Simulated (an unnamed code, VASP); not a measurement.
## MgZnO4 in VASP and in the unnamed code

```xyz
6
Lattice="3.5707 0.0000 0.0000 0.0000 3.5707 0.0000 0.0000 0.0000 4.9108" Properties=species:S:1:pos:R:3 pbc="T T T"
Mg    0.0000    0.0000    0.0000
Zn    1.7854    1.7854    2.4554
O     1.7854    0.0000    3.6895
O     0.0000    1.7854    1.2213
O     1.7854    0.0000    1.2213
O     0.0000    1.7854    3.6895
```

Change from the starting cell: species swapped into the NaYF4 type (P4/mmm, No. 123).

Alike in both runs: functional PBE; k mesh 6 × 6 × 4; occupations gaussian, width 0.1 eV; collinear spin.

The unnamed code relaxed the structure, and its values are those at the end. VASP's run is a single point on that final structure, the one shown.

|  | VASP | unnamed code |
| --- | --- | --- |
| version | VASP 6.6.1 | unnamed code |
| potentials or method | VASP PAW PBE potentials, release 64 (Mg, Zn, O) | scalar-relativistic, plane waves, PAW |
| plane-wave cutoff (eV) | 520 | 420 |
| valence electrons in the cell | 38 | 46 |

```csv
,VASP,unnamed code,unnamed code less VASP
gap on the k mesh at the Fermi level (eV),none,none,-
pressure (GPa),-0.2,-0.1,+0.03
rms of the force components (eV/Å),0.027,0.006,-0.0210
net moment per atom (μB),0.67,0.67,0.000
size of the moment on the site where the two differ most (μB),0.86,0.94,+0.084
```

Site moments also hang on the region over which each program counts them. A gap of «none» marks a metal or a gap that the smearing closes. The functional is the same, so the differences come from potentials, cutoffs and numerics. VASP's potentials hold 38 valence electrons a cell and the unnamed code's 46, so a difference there can come from the potentials and not from the codes.

Cost of the runs:

- unnamed code: 49 s of wall time on 1 thread of an Intel Xeon Platinum 8488C (Sapphire Rapids), started by `dft run input.yaml --threads 1 --pin off --max-ram 2560MiB --backend cpu --events-out ev --progress --plain --runs-dir out`.

Each run was timed once on a shared host, so it is rough. The unnamed code's time covers its whole relaxation, of 7 steps. The unnamed code was a development build. These times show the scale of the cost.
